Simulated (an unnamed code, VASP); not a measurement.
**In4Sb3As in VASP and in the unnamed code**

Contents of INCAR:

```
ALGO = Normal ; EDIFF = 1E-7
EDIFFG = -0.04 ; ENCUT = 600
GGA = PE ; IBRION = 2
ISIF = 3 ; ISMEAR = 0
LASPH = T ; LCHARG = F
LREAL = F ; LWAVE = F
NELM = 80 ; NSW = 90
PREC = Accurate ; SIGMA = 0.1
```

Contents of KPOINTS:

```
k-points
0
Gamma
  4 4 2
```

File POSCAR:

```
In4Sb3As
1.0
    4.2438686800      0.0000000000      0.0000000000
    0.0000000000      4.2438686800      0.0000000000
    0.0000000000      0.0000000000     12.0034732800
In Sb As
4 3 1
Direct
    0.5000000000      0.0000000000      0.8750000000
    0.0000000000      0.5000000000      0.1250000000
    0.5000000000      0.0000000000      0.3750000000
    0.0000000000      0.5000000000      0.6250000000
    0.0000000000      0.0000000000      0.0000000000
    0.5000000000      0.5000000000      0.2500000000
    0.5000000000      0.5000000000      0.7500000000
    0.0000000000      0.0000000000      0.5000000000
```

Input for the unnamed code:

```yaml
crystal:
  lattice:
    - [4.24386868, 0.0, 0.0]
    - [0.0, 4.24386868, 0.0]
    - [0.0, 0.0, 12.00347328]
  atoms:
    - { symbol: In, position: [0.5, 0.0, 0.875] }
    - { symbol: In, position: [0.0, 0.5, 0.125] }
    - { symbol: In, position: [0.5, 0.0, 0.375] }
    - { symbol: In, position: [0.0, 0.5, 0.625] }
    - { symbol: Sb, position: [0.0, 0.0, 0.0] }
    - { symbol: Sb, position: [0.5, 0.5, 0.25] }
    - { symbol: Sb, position: [0.5, 0.5, 0.75] }
    - { symbol: As, position: [0.0, 0.0, 0.5] }
basis:
  ecutwfc: 420
kpoints:
  mp_grid: { grid: [4, 4, 2] }
hamiltonian:
  xc: pbe
scf:
  occupations: { method: gaussian, width: 0.1 }
  lower_state_search: "off"
output:
  forces: true
  stress: true
  eigenvalues: true
relax:
  adjacent_minimum: "off"
  f_tol: 0.04
  max_steps: 70
  cell: { stress_tol: 0.4 }
```

Alike in both runs: task relaxation of cell and atoms; functional PBE; k mesh 4 × 4 × 2; occupations gaussian, width 0.1 eV; no spin polarisation.

|  | VASP | unnamed code |
| --- | --- | --- |
| version | VASP 6.6.1 | unnamed code |
| potentials or method | VASP PAW PBE potentials, release 64 (In_d, Sb, As), cutoff 600 eV | scalar-relativistic, plane waves, PAW |
| valence electrons in the cell | 72 | 112 |

|  | VASP | unnamed code | unnamed code less VASP |
| --- | --- | --- | --- |
| relaxed volume (Å³/atom) | 34.92 | 34.72 | -0.203 |
| relaxed cell length with the largest relative difference (Å) | 4.662 | 4.641 | -0.0205 |

VASP's potentials hold 72 valence electrons a cell and the unnamed code's 112, so a difference there can come from the potentials and not from the codes.

Spin-orbit coupling is off throughout. Noted on VASP's run: the volume moved by over 15 %.

Cost of the runs:

- unnamed code: 178 s of wall time on 1 thread of an Intel Xeon at 2.5 GHz (Skylake/Cascade Lake), started by `dft run input.yaml --threads 1 --pin off --max-ram 2560MiB --backend cpu --events-out ev --progress --plain --runs-dir out`.

Each time is that of a single run on a shared host, so it is rough. The unnamed code's time covers its whole relaxation, of 6 steps. The unnamed code was a development build.
